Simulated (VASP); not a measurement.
# MgZn7Si8P16 (P1) in VASP: notebook

Runs on MgZn7Si8P16. Level: PBEsol. Tasks: single point.

Everything below comes from runs of VASP 6.6.1. Logs are shortened: lines on timing, memory, paths and dates and some standing lists are left out, and cuts for length are marked.

## Step 1: The cell of the first run

The typed cell holds 64 atoms: a = 10.796 Å, b = 10.796 Å, c = 10.402 Å, α = 90.00°, β = 90.00°, γ = 90.00°.

## Step 2: Single point, PBEsol

INCAR

```
ALGO = Normal ; EDIFF = 1E-6
ENCUT = 500 ; GGA = PS
GGA_COMPAT = F ; ISIF = 2
ISMEAR = -1 ; ISYM = -1
LASPH = T ; LCHARG = F
LREAL = Auto ; LWAVE = F
NBANDS = 236 ; NELM = 120
PREC = Accurate ; SIGMA = 0.05
```

KPOINTS

```
explicit points
1
Reciprocal
  0.25000000   0.25000000   0.25000000 1
```

POSCAR

```
MgZn7Si8P16
1.0
   10.7959820000     -0.0000540000     -0.0000140000
   -0.0000540000     10.7959820000     -0.0000140000
   -0.0000130000     -0.0000130000     10.4016260000
Zn Mg Si P
14 2 16 32
Direct
    0.0015880000      0.9991230000      0.9979520000
    0.9996410000      0.4993400000      0.0014670000
    0.4951680000      0.0038060000      0.9981370000
    0.0010780000      0.2500970000      0.2497410000
    0.9963130000      0.7490650000      0.2506030000
    0.4977110000      0.2497980000      0.2489370000
    0.5023330000      0.7485290000      0.2508130000
    0.2482010000      0.9996890000      0.7493220000
    0.2508980000      0.4958650000      0.7530970000
    0.7486860000      0.0015590000      0.7513100000
    0.7485930000      0.4995250000      0.7484160000
    0.2486390000      0.7481470000      0.5032910000
    0.7505110000      0.2531840000      0.4999460000
    0.7516670000      0.7504590000      0.4975990000
    0.4994640000      0.5015420000      0.9983000000
    0.2521990000      0.2495150000      0.4995920000
    0.0017020000      0.0016800000      0.4997610000
    0.9971110000      0.5010480000      0.5001890000
    0.4993290000      0.9972580000      0.4985580000
    0.4998490000      0.4985260000      0.5029720000
    0.2509540000      0.0001290000      0.2496260000
    0.2538460000      0.4966520000      0.2512070000
    0.7502240000      0.0009450000      0.2521640000
    0.7538580000      0.4989630000      0.2509820000
    0.2495150000      0.2509710000      0.9992160000
    0.2515030000      0.7506950000      0.9998030000
    0.7486660000      0.2530460000      0.9978970000
    0.7511790000      0.7512720000      0.9999270000
    0.0035200000      0.2478830000      0.7499620000
    0.0021490000      0.7491630000      0.7495260000
    0.5003630000      0.2484390000      0.7484960000
    0.4996780000      0.7502540000      0.7536290000
    0.1332680000      0.1236690000      0.1222410000
    0.1321880000      0.6253510000      0.1251910000
    0.6351560000      0.1246510000      0.1289130000
    0.6326380000      0.6296720000      0.1235020000
    0.1162430000      0.1236740000      0.6251830000
    0.1152250000      0.6252380000      0.6244210000
    0.6187070000      0.1243690000      0.6280800000
    0.6171150000      0.6231070000      0.6252020000
    0.3649100000      0.3760880000      0.1272510000
    0.3670000000      0.8768380000      0.1239470000
    0.8643880000      0.3757860000      0.1254350000
    0.8671900000      0.8718060000      0.1255370000
    0.3743980000      0.1131380000      0.3774850000
    0.3722310000      0.6154140000      0.3769700000
    0.8749920000      0.1150980000      0.3765040000
    0.8706660000      0.6170820000      0.3758810000
    0.1257300000      0.3875080000      0.3743770000
    0.1271180000      0.8846560000      0.3748400000
    0.6247200000      0.3871800000      0.3741570000
    0.6249730000      0.8889790000      0.3755480000
    0.1228930000      0.3663060000      0.8761980000
    0.1259290000      0.8631710000      0.8738210000
    0.6241140000      0.3660170000      0.8758840000
    0.6248760000      0.8678450000      0.8749350000
    0.3853970000      0.3760520000      0.6243540000
    0.3835710000      0.8734870000      0.6231340000
    0.8849140000      0.3739250000      0.6238100000
    0.8839900000      0.8715880000      0.6272680000
    0.3757100000      0.1321270000      0.8735790000
    0.3760300000      0.6359730000      0.8717870000
    0.8756040000      0.1336950000      0.8736580000
    0.8750680000      0.6347350000      0.8738570000
```

Potentials or basis: VASP PAW PBE potentials, release 64 (Zn, Mg, Si, P).

Command:

```console
cat potpaw_PBE.64/Zn/POTCAR potpaw_PBE.64/Mg/POTCAR potpaw_PBE.64/Si/POTCAR potpaw_PBE.64/P/POTCAR > POTCAR
mpirun -np 1 vasp_std > vasp.out
```

OUTCAR:

```text
EDIFF = 1E-6
   ENCUT = 500
   GGA = PS
   ISIF = 2
   ISMEAR = -1
   ISYM = -1
   LASPH = T
   LREAL = Auto
   NELM = 120
   PREC = Accurate

 ion  position               nearest neighbor table
   1  0.002  0.999  0.998-  33 2.35  54 2.37  63 2.37  44 2.40
   2  1.000  0.499  0.001-  53 2.35  34 2.36  43 2.36  64 2.39
   3  0.495  0.004  0.998-  61 2.29  42 2.35  56 2.40  35 2.42
   4  0.001  0.250  0.250-  33 2.38  43 2.39  49 2.39  47 2.39
   5  0.996  0.749  0.251-  44 2.32  48 2.36  34 2.37  50 2.41
   6  0.498  0.250  0.249-  41 2.35  35 2.36  45 2.40  51 2.40
[... 56 lines left out ...]
  63  0.876  0.134  0.874-  29 2.25  27 2.28  10 2.35   1 2.37
  64  0.875  0.635  0.874-  30 2.25  28 2.26  11 2.39   2 2.39

IMPORTANT INFORMATION: All symmetrisations will be switched off!
NOSYMM: (Re-)initialisation of all symmetry stuff for point group C_1.

----------------------------------------------------------------------------------------

                                     Primitive cell

  volume of cell :    1212.3431

  direct lattice vectors                    reciprocal lattice vectors
    10.795982000 -0.000054000 -0.000014000     0.092627053  0.000000463  0.000000116
    -0.000054000 10.795982000 -0.000014000     0.000000463  0.092627053  0.000000116
    -0.000013000 -0.000013000 10.401626000     0.000000125  0.000000125  0.096138815

  length of vectors
    10.795982000 10.795982000 10.401626000     0.092627053  0.092627053  0.096138815

  position of ions in fractional coordinates (direct lattice)
     0.001588000  0.999123000  0.997952000
     0.999641000  0.499340000  0.001467000
     0.495168000  0.003806000  0.998137000
     0.001078000  0.250097000  0.249741000
     0.996313000  0.749065000  0.250603000
     0.497711000  0.249798000  0.248937000
[... 56 lines left out ...]
     0.875604000  0.133695000  0.873658000
     0.875068000  0.634735000  0.873857000

  ion indices of the primitive-cell ions
   primitive index   ion index
                 1           1
                 2           2
                 3           3
                 4           4
                 5           5
                 6           6
[... 56 lines left out ...]
                63          63
                64          64

----------------------------------------------------------------------------------------

 KPOINTS: explicit points

Read explicit list of k-points.

 Found      1 k-points:

 Following reciprocal coordinates:
            Coordinates               Weight
  0.250000  0.250000  0.250000      1.000000
   k-points           NKPTS =      1   k-points in BZ     NKDIM =      1   number of bands    NBANDS=    236
   number of dos      NEDOS =    301   number of ions     NIONS =     64
   total plane-waves  NPLWV = 512000
   dimension x,y,z NGX =    80 NGY =   80 NGZ =   80
   dimension x,y,z NGXF=   160 NGYF=  160 NGZF=  160
   ions per type =              14   2  16  32
   NGX,Y,Z   is equivalent  to a cutoff of  12.32, 12.32, 12.79 a.u.
   NGXF,Y,Z  is equivalent  to a cutoff of  24.64, 24.64, 25.57 a.u.
 SYSTEM =  unknown system
   PREC   = accura    normal or accurate (medium, high low for compatibility)
   ISTART =      0    job   : 0-new  1-cont  2-samecut
   ICHARG =      2    charge: 1-file 2-atom 10-const
   ISPIN  =      1    spin polarized calculation?
   LNONCOLLINEAR =      F non collinear calculations
   LSORBIT =      F    spin-orbit coupling
   LASPH  =      T    aspherical Exc in radial PAW
   ENCUT  =  500.0 eV  36.75 Ry    6.06 a.u.  19.68 19.68 18.96*2*pi/ulx,y,z
   NELM   =    120;   NELMIN=  2; NELMDL= -5     # of ELM steps
   EDIFF  = 0.1E-05   stopping-criterion for ELM
   LREAL  =      T    real-space projection
   EDIFFG = 0.1E-04   stopping-criterion for IOM
   NSW    =      0    number of steps for IOM
   IBRION =     -1    ionic relax: 0-MD 1-quasi-New 2-CG
   NFREE  =      0    steps in history (QN), initial steepest desc. (CG)
   ISIF   =      2    stress and relaxation
   ISYM   =     -1    0-nonsym 1-usesym 2-fastsym
   POTIM  = 0.5000    time-step for ionic-motion
   TEBEG  =    0.0;   TEEND  =   0.0 temperature during run
   PSTRESS=    0.0 pullay stress
   NELECT =     396.0000    total number of electrons
   NUPDOWN=      -1.0000    fix difference up-down
   EMIN   =  10.00;   EMAX   =-10.00  energy-range for DOS
   EFERMI =   0.00;   METHOD = LEGACY
   ISMEAR =    -1;   SIGMA  =   0.05  broadening in eV -4-tet -1-fermi 0-gaus
   EFERMI_NEDOS =   21; number of points for ismear=-14 and -15
   IALGO  =     38    algorithm
   IMIX   =      4    mixing-type and parameters
     AMIX     =   0.40;   BMIX     =  1.00
     AMIX_MAG =   1.60;   BMIX_MAG =  1.00
  volume/ion in A,a.u.               =      18.94       127.83
  Fermi-wavevector in a.u.,A,eV,Ry     =   1.127452  2.130575 17.295018  1.271148
  Thomas-Fermi vector in A             =   2.264138
   LORBIT       =      0    0 simple, 1 ext, 2 COOP (PROOUT), +10 PAW based schemes
   GGA     = PS    functional components
   LHFCALC =     F    Hartree Fock is set to
   AEXX    =    0.0000 exact exchange contribution
   IVDW    =     0    specifies the selected vdW correction
   LEPSILON=     F    determine dielectric tensor
   LRPA    =     F    only Hartree local field effects (RPA)
 non-spin polarized calculation
  energy-cutoff  :      500.00
  volume of cell :     1212.34
 maximum number of plane-waves:     30793
 NGX is ok and might be reduce to    80
   NGX = 39   NGY = 39   NGZ = 37

 number of electron     396.0000037 magnetization

 Free energy of the ion-electron system (eV)
  ---------------------------------------------------
  ext. energy  EPLUGINS =         0.00000000
  ---------------------------------------------------
  free energy    TOTEN  =      -321.69089534 eV

  energy without entropy =     -321.69089524  energy(sigma->0) =     -321.69089529

 E-fermi :   5.2425     XC(G=0):  -9.9184

 val. band max:        4.3652647566   @ k =   0.2500   0.2500   0.2500
 cond. band min:       6.1297364228   @ k =   0.2500   0.2500   0.2500
 fundamental gap:      1.7644716662
 Fermi energy:         5.2424746833

 k-point     1 :       0.2500    0.2500    0.2500
  band No.  band energies     occupation
      1      -8.2835      2.00000
      2      -7.9065      2.00000
      3      -7.8934      2.00000
      4      -7.7938      2.00000
      5      -7.5702      2.00000
      6      -7.5484      2.00000
[... 202 lines left out ...]
    209       7.0429      0.00000
    210       7.0811      0.00000
 [bands above 210 left out]

------------------------ aborting loop because EDIFF is reached ----------------------------------------

  FORCE on cell =-STRESS in cart. coord.  units (eV):
  Direction    XX          YY          ZZ          XY          YZ          ZX
  --------------------------------------------------------------------------------------
  -------------------------------------------------------------------------------------
  Total        1.9865453      3.0799576      4.8821123     -5.1016353     -4.5389318     -6.5096625
  in kB        2.6253276      4.0703314      6.4519770     -6.7420885     -5.9984453     -8.6028731
  external PRESSURE =       4.3825454 kB  Pullay stress =       0.0000000 kB

 VOLUME and BASIS-vectors are now :
 -----------------------------------------------------------------------------
  energy-cutoff  :      500.00
  volume of cell :     1212.34
      direct lattice vectors                 reciprocal lattice vectors
    10.795982000 -0.000054000 -0.000014000     0.092627053  0.000000463  0.000000116
    -0.000054000 10.795982000 -0.000014000     0.000000463  0.092627053  0.000000116
    -0.000013000 -0.000013000 10.401626000     0.000000125  0.000000125  0.096138815

 POSITION                                       TOTAL-FORCE (eV/Angst)
 -----------------------------------------------------------------------------------
      0.01708     10.78650     10.38031        -0.170091     -0.128931      0.049095
     10.79208      5.39081      0.01524        -0.112439      0.210444     -0.000769
      5.34581      0.04105     10.38224         0.542811     -0.212159      0.279947
      0.01162      2.70004      2.59771        -0.013435     -0.019026      0.039140
     10.75613      8.08684      2.60665         0.346121     -0.013312      0.160830
      5.37326      2.69678      2.58934         0.179928     -0.056739      0.265551
[... 56 lines left out ...]
      9.45299      1.44331      9.08745        -0.066891     -0.035522      0.262463
      9.44717      6.85253      9.08951        -0.025735     -0.368725      0.080683
 -----------------------------------------------------------------------------------
    total drift:                               -0.007866     -0.006259     -0.012208

  FREE ENERGIE OF THE ION-ELECTRON SYSTEM (eV)
  ---------------------------------------------------
  free  energy   TOTEN  =      -321.6908953402 eV

  energy  without entropy=     -321.6908952439  energy(sigma->0) =     -321.69089529
```

Wall time 22 min (1 thread of Intel Xeon Platinum 8375C at 2.90GHz (Ice Lake), shared host); peak memory 1.1 GiB.

What came out:

```yaml
Free_energy: -321.6909 eV
Pressure: 0.4 GPa
Largest_force: 1.342 eV/Å
Band_gap_on_the_k_mesh: 1.76 eV
```

Forces in eV/Å, atoms in the order of the input:
```
Zn  -0.170 -0.129  0.049
Zn  -0.112  0.210 -0.001
Zn   0.543 -0.212  0.280
Zn  -0.013 -0.019  0.039
Zn   0.346 -0.013  0.161
Zn   0.180 -0.057  0.266
Zn  -0.235  0.248  0.186
Zn   0.171 -0.168  0.020
Zn  -0.134  0.304 -0.195
Zn   0.256 -0.262 -0.006
Zn   0.214 -0.058  0.133
Zn  -0.002  0.136 -0.183
Zn  -0.169 -0.171 -0.033
Zn  -0.382  0.161  0.272
Mg  -0.076 -0.014  0.205
Mg  -0.383  0.144 -0.021
Si  -0.250 -0.626  0.204
Si   0.321  0.111 -0.186
Si   0.245  0.573  0.579
Si   0.201  0.595 -0.392
Si  -0.083  0.065 -0.154
Si  -0.802  0.916 -0.111
Si   0.409 -0.155 -0.331
Si  -0.880  0.669 -0.353
Si   0.187 -0.191  0.107
Si  -0.107 -0.166  0.114
Si   0.233 -0.586  0.330
Si  -0.124  0.033 -0.141
Si  -0.449  0.213 -0.106
Si  -0.228 -0.018  0.097
Si   0.155  0.241  0.141
Si   0.445  0.242 -0.785
P   -0.055  0.079  0.194
P    0.374 -0.194  0.138
P   -0.289  0.290 -0.629
P    1.057 -0.128  0.817
P   -0.363 -0.455  0.486
P    0.261 -0.470  0.114
P   -0.252 -0.106 -0.702
P   -0.073  0.432  0.023
P   -0.245 -1.017 -0.026
P    0.171 -0.299  0.108
P    0.481 -0.335 -0.169
P    0.012  0.645  0.024
P    0.719 -0.384 -0.905
P    0.436  0.162  0.031
P    0.019  0.453 -0.092
P    0.484  0.051  0.011
P   -0.845  0.216 -0.246
P   -0.297 -0.333  0.040
P   -0.095 -0.586  0.039
P    0.137 -1.014 -0.088
P    0.126  0.106 -0.019
P   -0.029  0.478  0.055
P    0.433 -0.606 -0.890
P   -0.084  0.174  0.199
P    0.427  0.166  0.896
P   -0.080 -0.063  0.288
P   -0.102 -0.066  0.332
P   -0.051  0.562 -0.374
P   -0.433  0.309 -0.072
P   -1.060  0.319 -0.113
P   -0.067 -0.036  0.262
P   -0.026 -0.369  0.081
```

Levels at points of the mesh, in eV from the valence-band top:
| k point | band 195 | band 196 | band 197 | band 198 | band 199 | band 200 | band 201 | band 202 |
| --- | --- | --- | --- | --- | --- | --- | --- | --- |
| (0.25, 0.25, 0.25) | -0.26 | -0.24 | -0.16 | 0.00 | 1.76 | 1.84 | 1.89 | 2.22 |

Caveat: the PAW data sets were made with another functional, which shifts forces and pressure a little; a shifted mesh leaves out Γ, where band edges can lie. A k mesh can miss the band edges.

(Part 1 of 2 ends here.)
